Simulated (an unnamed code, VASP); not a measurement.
**Two plane-wave programs on Al2O3**

```
Al O
1.0
     1.54314    0.89093    5.45490
    -1.54314    0.89093    5.45490
     0.00000   -1.78187    5.45490
Al O
2 3
Direct
  0.80706 0.80706 0.80706
  0.30674 0.30674 0.30674
  0.97183 0.97183 0.97183
  0.41788 0.41788 0.41788
  0.19349 0.19349 0.19349
```

Alike in both runs: task single point; functional PBEsol; k mesh 12 × 12 × 12; occupations gaussian, width 0.05 eV; no spin polarisation.

|  | VASP | unnamed code |
| --- | --- | --- |
| version | VASP 6.6.1 | unnamed code |
| potentials or method | VASP PAW PBE potentials, release 64 (Al, O), cutoff 600 eV | scalar-relativistic, plane waves, PAW |
| valence electrons in the cell | 24 | 24 |

|  | VASP | unnamed code | unnamed code less VASP |
| --- | --- | --- | --- |
| gap on the k mesh at the Fermi level (eV) | 3.85 | 3.84 | -0.004 |
| least direct gap on the mesh (eV) | 3.85 | 3.84 | -0.004 |
| pressure (GPa) | 1.6 | 1.7 | +0.09 |
| traceless stress, the component that is largest in VASP (GPa) | 17.81 | 17.72 | -0.083 |
| rms of the force components (eV/Å) | 0.254 | 0.248 | -0.0060 |

VASP's potentials were made for PBE, not for PBEsol. Atom by atom the forces differ by 0.007 eV/Å (rms over components).
